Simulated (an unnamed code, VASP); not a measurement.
## One calculation of AlGaAs2, two programs

```xyz
4
Lattice="4.0139 0.0000 0.0000 0.0000 4.0139 0.0000 0.0000 0.0000 5.6676" Properties=species:S:1:pos:R:3 pbc="T T T"
Al    2.0070    2.0070    2.8338
Ga    0.0000    0.0000    0.0000
As    2.0070    0.0000    4.2472
As    0.0000    2.0070    1.4203
```

Alike in both runs: functional r2SCAN; k mesh 8 × 8 × 6; occupations gaussian, width 0.02 eV; no spin polarisation.

The unnamed code relaxed the structure, and its values are those at the end. VASP's run is a single point on that final structure, the one shown.

|  | VASP | unnamed code |
| --- | --- | --- |
| version | VASP 6.6.1 | unnamed code |
| potentials or method | VASP PAW PBE potentials, release 64 (Al, Ga_d, As) | scalar-relativistic, plane waves, PAW |
| plane-wave cutoff (eV) | 550 | 500 |
| valence electrons in the cell | 26 | 46 |

|  | VASP | unnamed code | unnamed code less VASP |
| --- | --- | --- | --- |
| gap on the k mesh at the Fermi level (eV) | 1.45 | 1.47 | +0.012 |
| least direct gap on the mesh (eV) | 1.53 | 1.55 | +0.012 |
| pressure (GPa) | 0.0 | 0.0 | -0.01 |
| rms of the force components (eV/Å) | 0.008 | 0.001 | -0.0072 |

VASP's potentials were made for PBE, not for r2SCAN. VASP's potentials hold 26 valence electrons a cell and the unnamed code's 46, so a difference there can come from the potentials and not from the codes.

Time and hardware:

|  | unnamed code | VASP |
| --- | --- | --- |
| wall time | 83 s | not given |
| run on | 1 thread | 1 core |
| processor | Arm Neoverse V2 | Intel Xeon 6975P-C (Granite Rapids) |
| launch command | `dft run input.yaml --threads 1 --pin off --max-ram 2560MiB --backend cpu --events-out ev --progress --plain --runs-dir out` | `mpirun -np 1 vasp_std > vasp.out` |

Each run was timed once on a host shared with other jobs, which can slow it. The unnamed code's time covers its whole relaxation, of 3 steps. The unnamed code was a development build. These times show the scale of the cost.
